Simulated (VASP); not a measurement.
# Cd4O3: single point with PBE

Cd4O3:

```
Cd O
1.0
     4.70000    0.00000    0.00000
     0.00000    4.70000    0.00000
     0.00000    0.00000    4.70000
Cd O
4 3
Direct
  0.00000 0.00000 0.00000
  0.00000 0.50000 0.50000
  0.50000 0.00000 0.50000
  0.50000 0.50000 0.00000
  0.50000 0.00000 0.00000
  0.00000 0.50000 0.00000
  0.00000 0.00000 0.50000
```

| Item | Value |
| --- | --- |
| Program | VASP 6.6.1 |
| Task | single point |
| Functional | PBE |
| Potentials or basis | VASP PAW PBE potentials, release 64 (Cd, O) |
| Cutoff | 520 eV |
| k mesh | 1 × 1 × 1 |
| Occupations | fermi-dirac, width 0.01 eV |
| Spin | collinear spin |
| Starting moments | [0.5, 0.5, 0.5, 0.5, 0.0, 0.0, 0.0] μB |
| Dipole correction | no |
| k mesh for the DOS | 1 × 1 × 1 |
| Charge | 1 |
| Occupations for the DOS | gaussian |
| Further INCAR settings | ALGO = Normal; EDIFF = 1e-06; NELECT = 65.0 |

| Property | Result |
| --- | --- |
| Net moment | 1.00 μB per cell |
| Site moments | Cd +0.01, -0.00 (each value once); O +0.27 μB |
| Valence electrons inside the program's atomic spheres | Cd 10.05, 10.12 (each value once); O 4.87 |

Levels at points of the mesh, in eV from the Fermi level:
Spin up:
```
           k point  band 29  band 30  band 31  band 32  band 33  band 34  band 35  band 36  band 37  band 38
(0.00, 0.00, 0.00)    -1.00    -0.76    -0.56    -0.56    -0.56     4.55     5.33     5.33     6.92     6.92
```
Spin down:
| k point | band 29 | band 30 | band 31 | band 32 | band 33 | band 34 | band 35 | band 36 | band 37 | band 38 |
| --- | --- | --- | --- | --- | --- | --- | --- | --- | --- | --- |
| (0.00, 0.00, 0.00) | -0.69 | -0.69 | 0.00 | 0.00 | 0.00 | 4.59 | 5.35 | 5.35 | 7.02 | 7.02 |

Run time: 70 s on 1 thread of Intel Xeon 8481C, on a shared host, peak memory 0.22 GiB.

Caveat: the k points lie up to 1.34 Å⁻¹ apart, too coarse for converged energies, forces and pressures; the cell carries a net charge on a neutralising background, which shifts energy and pressure; the cell is charged against a uniform background, so pressure and absolute levels hang on convention.
